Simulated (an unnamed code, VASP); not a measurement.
## P4C: VASP beside the unnamed code

Contents of INCAR:

```
SYSTEM = P4C
ALGO = Normal ; EDIFF = 1E-6
EDIFFG = -0.01 ; ENCUT = 600
GGA = PE ; IBRION = 2
ISIF = 3 ; ISMEAR = 0
LASPH = .True. ; LCHARG = .False.
LREAL = .False. ; LWAVE = .False.
NELM = 80 ; NSW = 100
PREC = Accurate ; SIGMA = 0.1
```

The input KPOINTS:

```
k-points
0
Gamma
  10 10 10
  0 0 0
```

Contents of POSCAR:

```
P4C
1.0
   -2.6113899371      2.6113899371      2.6113899371
    2.6113899371     -2.6113899371      2.6113899371
    2.6113899371      2.6113899371     -2.6113899371
P C
4 1
Direct
    0.0000000000      0.5841872862      0.0000000000
    0.4158127138      0.4158127138      0.4158127138
    0.0000000000      0.0000000000      0.5841872862
    0.5841872862      0.0000000000      0.0000000000
    0.0000000000      0.0000000000      0.0000000000
```

Input for the unnamed code:

```yaml
crystal:
  lattice:
    - [-2.6113899371, 2.6113899371, 2.6113899371]
    - [2.6113899371, -2.6113899371, 2.6113899371]
    - [2.6113899371, 2.6113899371, -2.6113899371]
  atoms:
    - { symbol: P, position: [0.0, 0.5841872862, 0.0] }
    - { symbol: P, position: [0.4158127138, 0.4158127138, 0.4158127138] }
    - { symbol: P, position: [0.0, 0.0, 0.5841872862] }
    - { symbol: P, position: [0.5841872862, 0.0, 0.0] }
    - { symbol: C, position: [0.0, 0.0, 0.0] }
basis:
  ecutwfc: 420
kpoints:
  mp_grid: { grid: [10, 10, 10] }
hamiltonian:
  xc: pbe
scf:
  occupations: { method: gaussian, width: 0.1 }
output:
  forces: true
  stress: true
  eigenvalues: true
relax:
  adjacent_minimum: "off"
  f_tol: 0.01
  max_steps: 80
  cell: { stress_tol: 0.05 }
```

Change from the starting cell: species swapped into the GeF4 type (I-43m, No. 217).

Alike in both runs: task relaxation of cell and atoms; functional PBE; k mesh 10 × 10 × 10; occupations gaussian, width 0.1 eV; no spin polarisation.

|  | VASP | unnamed code |
| --- | --- | --- |
| version | VASP 6.6.1 | unnamed code |
| potentials or method | VASP PAW PBE potentials, release 64 (P, C) | scalar-relativistic, plane waves, PAW |
| plane-wave cutoff (eV) | 600 | 420 |
| valence electrons in the cell | 24 | 24 |

VASP gave:

- gap on the k mesh at the Fermi level, each at its own relaxed structure (eV): none
- relaxed volume (Å³/atom): 14.27
- relaxed length of the cell vector where the two differ most in proportion (Å): 4.525

Q: What did the unnamed code give for the same quantities?

A: gap on the k mesh at the Fermi level, each at its own relaxed structure (eV): none; relaxed volume (Å³/atom): 14.30; relaxed length of the cell vector where the two differ most in proportion (Å): 4.529.

A gap of «none» marks a metal or a gap that the smearing closes.

Run times:

- unnamed code: 27 s of wall time on 1 thread of an Intel Xeon at 2.7 GHz, started by `dft run input.yaml --threads 1 --pin off --max-ram 2560MiB --backend cpu --events-out ev --progress --plain --runs-dir out`.

Each run was timed once on a shared host, so it is rough. The unnamed code's time covers its whole relaxation, of 4 steps. The unnamed code was a development build. These times show the scale of the cost.
